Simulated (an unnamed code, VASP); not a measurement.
**One calculation of BiP6, two programs**

```
CELL_PARAMETERS angstrom
0.00000 5.03422 5.03422
5.03422 0.00000 5.03422
5.03422 5.03422 0.00000
ATOMIC_POSITIONS crystal
Bi 0.00000 0.00000 0.00000
P 0.75000 0.25000 0.25000
P 0.25000 0.75000 0.75000
P 0.25000 0.75000 0.25000
P 0.75000 0.25000 0.75000
P 0.25000 0.25000 0.75000
P 0.75000 0.75000 0.25000
```

Change from the starting cell: ordered vacancies on the cation sites of rhenium trioxide (Fm-3m, No. 225).

Alike in both runs: task relaxation of cell and atoms; functional PBE; k mesh 4 × 4 × 4; occupations gaussian, width 0.1 eV; no spin polarisation.

```csv
,VASP,unnamed code
version,VASP 6.6.1,unnamed code
potentials or method,"VASP PAW PBE potentials, release 64 (Bi_d, P), cutoff 600 eV","scalar-relativistic, plane waves, PAW"
valence electrons in the cell,45,45
```

The unnamed code gave:

| Quantity | Value |
| --- | --- |
| gap on the k mesh at the Fermi level, each at its own relaxed structure (eV) | none |
| relaxed volume (Å³/atom) | 28.34 |
| relaxed cell length with the largest relative difference (Å) | 6.546 |

Task: Which values does VASP return?

Result: gap on the k mesh at the Fermi level, each at its own relaxed structure (eV): none; relaxed volume (Å³/atom): 28.39; relaxed cell length with the largest relative difference (Å): 6.550.

A gap of «none» marks a metal or a gap that the smearing closes.

Neither program's run includes spin-orbit coupling. Noted on VASP's run: the volume moved by over 15 %.

Cost of the runs:

|  | VASP | unnamed code |
| --- | --- | --- |
| wall time | not given | 30 s |
| run on | 1 core | 1 thread |
| processor | virtual AMD Turin | Arm Neoverse V2 |
| launch command | `mpirun -np 1 vasp_std > vasp.out` | `dft run input.yaml --threads 1 --pin off --max-ram 2048MiB --backend cpu --events-out ev --progress --plain --runs-dir out` |

Each time is that of a single run on a host shared with other jobs, which can slow it. The unnamed code's time covers its whole relaxation, of 9 steps. The unnamed code was a development build.
